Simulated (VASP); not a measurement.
# P in VASP: electric field gradients with PBE

Aim: the electric field gradients of P with PBE.

Everything below comes from runs of VASP 6.6.1. Logs are shortened: lines on timing, memory, paths and dates and some standing lists are left out, and cuts for length are marked.

### 1 The cell of the first run

The cell holds a slab with vacuum, 2 atoms: a = 3.923 Å, b = 3.923 Å, c = 16.000 Å, α = 90.00°, β = 90.00°, γ = 120.00°.

### 2 Electric field gradients, PBE

Input file INCAR:

```
ALGO = Normal
DIPOL = 0.5 0.5 0.500
EDIFF = 1E-8
ENCUT = 400
GGA = PE
GGA_COMPAT = False
IDIPOL = 3
ISIF = 2
ISMEAR = -1
LASPH = True
LCHARG = False
LDIPOL = True
LEFG = True
LREAL = False
LWAVE = False
NBANDS = 12
NELM = 120
NELMDL = -8
PREC = Accurate
SIGMA = 0.03
```

Input file KPOINTS:

```
k-points
0
Gamma
  12 12 1
```

Input file POSCAR:

```
P
1.0
    3.9225536384      0.0000000000      0.0000000000
   -1.9612768192      3.3970310986      0.0000000000
    0.0000000000      0.0000000000     16.0000000000
P
2
Direct
    0.3333333333      0.6666666667      0.5000000000
    0.6666666667      0.3333333333      0.5000000000
```

Potentials or basis: VASP PAW PBE potentials, release 64 (P).

On the command line:

```bash
$ cat potpaw_PBE.64/P/POTCAR > POTCAR
$ mpirun -np 1 vasp_std > vasp.out
```

OUTCAR:

```text
EDIFF = 1E-8
   ENCUT = 400
   GGA = PE
   ISIF = 2
   ISMEAR = -1
   LASPH = True
   LREAL = False
   NELM = 120
   NELMDL = -8
   PREC = Accurate

 ion  position               nearest neighbor table
   1  0.333  0.667  0.500-   2 2.26   2 2.26   2 2.26
   2  0.667  0.333  0.500-   1 2.26   1 2.26   1 2.26

  LATTYP: Found a hexagonal cell.
 ALAT       =     3.9225536384
 C/A-ratio  =     4.0789754520

  Lattice vectors:

 A1 = (   3.9225536384,   0.0000000000,   0.0000000000)
 A2 = (  -1.9612768192,   3.3970310986,   0.0000000000)
 A3 = (   0.0000000000,   0.0000000000,  16.0000000000)

Analysis of symmetry for initial positions (statically):
=====================================================================
 Subroutine PRICEL returns:
 Original cell was already a primitive cell.

 Routine SETGRP: Setting up the symmetry group for a
 hexagonal supercell.

 Subroutine GETGRP returns: Found 24 space group operations
 (whereof 24 operations were pure point group operations)
 out of a pool of 24 trial point group operations.

The static configuration has the point symmetry D_6h.

Analysis of symmetry for dynamics (positions and initial velocities):
=====================================================================
 Subroutine PRICEL returns:
 Original cell was already a primitive cell.

 Routine SETGRP: Setting up the symmetry group for a
 hexagonal supercell.

 Subroutine GETGRP returns: Found 24 space group operations
 (whereof 24 operations were pure point group operations)
 out of a pool of 24 trial point group operations.

The dynamic configuration has the point symmetry D_6h.

 Subroutine INISYM returns: Found 24 space group operations
 (whereof 24 operations are pure point group operations),
 and found     1 'primitive' translations

----------------------------------------------------------------------------------------

                                     Primitive cell

  volume of cell :     213.2006

  direct lattice vectors                    reciprocal lattice vectors
     3.922553638  0.000000000  0.000000000     0.254935966  0.147187348  0.000000000
    -1.961276819  3.397031099  0.000000000     0.000000000  0.294374697  0.000000000
     0.000000000  0.000000000 16.000000000     0.000000000  0.000000000  0.062500000

  length of vectors
     3.922553638  3.922553638 16.000000000     0.294374697  0.294374697  0.062500000

  position of ions in fractional coordinates (direct lattice)
     0.333333333  0.666666667  0.500000000
     0.666666667  0.333333333  0.500000000

  ion indices of the primitive-cell ions
   primitive index   ion index
                 1           1
                 2           2

----------------------------------------------------------------------------------------

 KPOINTS: k-points

Automatic generation of k-mesh.
 Grid dimensions read from file:
 generate k-points for:   12   12    1

 Generating k-lattice:

  Cartesian coordinates                     Fractional coordinates (reciprocal lattice)
     0.021244664  0.012265612  0.000000000     0.083333333  0.000000000  0.000000000
     0.000000000  0.024531225  0.000000000     0.000000000  0.083333333  0.000000000
     0.000000000  0.000000000  0.062500000     0.000000000  0.000000000  1.000000000

  Length of vectors
     0.024531225  0.024531225  0.062500000

  Shift w.r.t. Gamma in fractional coordinates (k-lattice)
     0.000000000  0.000000000  0.000000000

 Subroutine IBZKPT returns following result:
 ===========================================

 Found     19 irreducible k-points:

 Following reciprocal coordinates:
            Coordinates               Weight
  0.000000  0.000000  0.000000      1.000000
  0.083333  0.000000  0.000000      6.000000
  0.166667  0.000000  0.000000      6.000000
  0.250000  0.000000  0.000000      6.000000
[... 29 lines left out ...]
   LSORBIT =      F    spin-orbit coupling
   LASPH  =      T    aspherical Exc in radial PAW
   ENCUT  =  400.0 eV  29.40 Ry    5.42 a.u.   6.40  6.40 26.09*2*pi/ulx,y,z
   NELM   =    120;   NELMIN=  2; NELMDL= -8     # of ELM steps
   EDIFF  = 0.1E-07   stopping-criterion for ELM
   LREAL  =      F    real-space projection
   EDIFFG = 0.1E-06   stopping-criterion for IOM
   NSW    =      0    number of steps for IOM
   IBRION =     -1    ionic relax: 0-MD 1-quasi-New 2-CG
   NFREE  =      0    steps in history (QN), initial steepest desc. (CG)
   ISIF   =      2    stress and relaxation
   ISYM   =      2    0-nonsym 1-usesym 2-fastsym
   POTIM  = 0.5000    time-step for ionic-motion
   TEBEG  =    0.0;   TEEND  =   0.0 temperature during run
   PSTRESS=    0.0 pullay stress
   NELECT =      10.0000    total number of electrons
   NUPDOWN=      -1.0000    fix difference up-down
   EMIN   =  10.00;   EMAX   =-10.00  energy-range for DOS
   EFERMI =   0.00;   METHOD = LEGACY
   ISMEAR =    -1;   SIGMA  =   0.03  broadening in eV -4-tet -1-fermi 0-gaus
   EFERMI_NEDOS =   21; number of points for ismear=-14 and -15
   IALGO  =     38    algorithm
   IMIX   =      4    mixing-type and parameters
     AMIX     =   0.40;   BMIX     =  1.00
     AMIX_MAG =   1.60;   BMIX_MAG =  1.00
  volume/ion in A,a.u.               =     106.60       719.37
  Fermi-wavevector in a.u.,A,eV,Ry     =   0.590399  1.115692  4.742591  0.348571
  Thomas-Fermi vector in A             =   1.638425
   LORBIT       =      0    0 simple, 1 ext, 2 COOP (PROOUT), +10 PAW based schemes
   GGA     = PE    functional components
   LHFCALC =     F    Hartree Fock is set to
   AEXX    =    0.0000 exact exchange contribution
   IVDW    =     0    specifies the selected vdW correction
   LEPSILON=     F    determine dielectric tensor
   LRPA    =     F    only Hartree local field effects (RPA)
 non-spin polarized calculation
  energy-cutoff  :      400.00
  volume of cell :      213.20
 maximum number of plane-waves:      3903
 NGX is ok and might be reduce to    28
   NGX = 13   NGY = 13   NGZ = 53

 number of electron      10.0000000 magnetization

 dipolmoment           0.000000      0.000000      0.000000 electrons x Angstroem

 Free energy of the ion-electron system (eV)
  ---------------------------------------------------
  ext. energy  EPLUGINS =         0.00000000
  ---------------------------------------------------
  free energy    TOTEN  =        -9.28387680 eV

  energy without entropy =       -9.28020145  energy(sigma->0) =       -9.28203912

 E-fermi :  -3.0693     XC(G=0):  -2.5545

 val. band max:       -3.0890874229   @ k =   0.2500   0.2500   0.0000
 cond. band min:      -2.9595881694   @ k =   0.4167   0.0000   0.0000
 fundamental gap:      0.1294992534
 Fermi energy:        -3.0693251549

 k-point     1 :       0.0000    0.0000    0.0000
  band No.  band energies     occupation
      1     -16.9173      2.00000
      2      -7.0153      2.00000
      3      -7.0153      2.00000
      4      -6.8698      2.00000
      5      -6.6064      2.00000
      6      -1.7687      0.00000
      7      -1.7687      0.00000
      8       0.5173      0.00000
      9       0.6059      0.00000
     10       1.8722      0.00000
     11       2.3077      0.00000
     12       4.1126      0.00000
[... 256 lines left out ...]
 k-point    19 :       0.3333    0.3333    0.0000
  band No.  band energies     occupation
      1     -14.0523      2.00000
      2     -14.0523      2.00000
      3      -9.2869      2.00000
      4      -4.1716      2.00000
      5      -4.1716      2.00000
      6      -0.2902      0.00000
      7      -0.2902      0.00000
      8       1.7085      0.00000
      9       1.7123      0.00000
     10       4.5945      0.00000
     11       4.5945      0.00000
     12       5.7199      0.00000

------------------------ aborting loop because EDIFF is reached ----------------------------------------

 vacuum level on the upper side and lower side of the slab       (xc-potential included)        -0.039        -0.039

  FORCE on cell =-STRESS in cart. coord.  units (eV):
  Direction    XX          YY          ZZ          XY          YZ          ZX
  --------------------------------------------------------------------------------------
  -------------------------------------------------------------------------------------
  Total       -0.5330492     -0.5330492     -0.0025248      0.0000000      0.0000000      0.0000000
  in kB       -4.0058019     -4.0058019     -0.0189738      0.0000000      0.0000000      0.0000000
  external PRESSURE =      -2.6768592 kB  Pullay stress =       0.0000000 kB

 VOLUME and BASIS-vectors are now :
 -----------------------------------------------------------------------------
  energy-cutoff  :      400.00
  volume of cell :      213.20
      direct lattice vectors                 reciprocal lattice vectors
     3.922553638  0.000000000  0.000000000     0.254935966  0.147187348  0.000000000
    -1.961276819  3.397031099  0.000000000     0.000000000  0.294374697  0.000000000
     0.000000000  0.000000000 16.000000000     0.000000000  0.000000000  0.062500000

 POSITION                                       TOTAL-FORCE (eV/Angst)
 -----------------------------------------------------------------------------------
     -0.00000      2.26469      8.00000         0.000000     -0.000000      0.000000
      1.96128      1.13234      8.00000        -0.000000      0.000000     -0.000000
 -----------------------------------------------------------------------------------
    total drift:                               -0.000000     -0.000000     -0.000000

  FREE ENERGIE OF THE ION-ELECTRON SYSTEM (eV)
  ---------------------------------------------------
  free  energy   TOTEN  =        -9.2838768041 eV

  energy  without entropy=       -9.2802014450  energy(sigma->0) =       -9.28203912

 Electric field gradients (V/A^2)
---------------------------------------------------------------------
 ion       V_xx      V_yy      V_zz      V_xy      V_xz      V_yz
---------------------------------------------------------------------
   1      37.564    37.564   -75.127    -0.000     0.000     0.000
   2      37.564    37.564   -75.127    -0.000     0.000    -0.000
---------------------------------------------------------------------

 Electric field gradients after diagonalization (V/A^2)
 (convention: |V_zz| > |V_xx| > |V_yy|)
----------------------------------------------------------------------
 ion       V_xx      V_yy      V_zz     asymmetry (V_yy - V_xx)/ V_zz
----------------------------------------------------------------------
   1      37.564    37.564   -75.127       0.000
   2      37.564    37.564   -75.127       0.000
----------------------------------------------------------------------

           NMR quadrupolar parameters

 Cq : quadrupolar parameter    Cq=e*Q*V_zz/h
 eta: asymmetry parameters     (V_yy - V_xx)/ V_zz
 Q  : nuclear electric quadrupole moment in mb (millibarn)
----------------------------------------------------------------------
 ion       Cq(MHz)       eta       Q (mb)
----------------------------------------------------------------------
   1      -0.182       0.000       1.000
   2      -0.182       0.000       1.000
----------------------------------------------------------------------

 vacuum level on the upper side and lower side of the slab         1.984         1.984
```

Run time: 53 s. Hardware: 1 thread of Intel Xeon 8481C, shared host; peak memory 0.27 GiB.

Results:

```yaml
Free_energy: -9.2839 eV
Band_gap_on_the_k_mesh: zero (bands 5 and 6 overlap by 0.54 eV)
Largest_electric_field_gradient_by_atom: P -75.1 V/Å²
```

Electric field gradients, principal values (V/Å²):
```csv
atom,least,middle,greatest (by size)
1 P,37.564,37.564,-75.127
2 P,37.564,37.564,-75.127
```

Caveat: without QUAD_EFG the Cq values of the log hold for a quadrupole moment of 1 mb, not for the nuclei.

The gap in the log of VASP goes by the Fermi energy; the results here count the filled bands.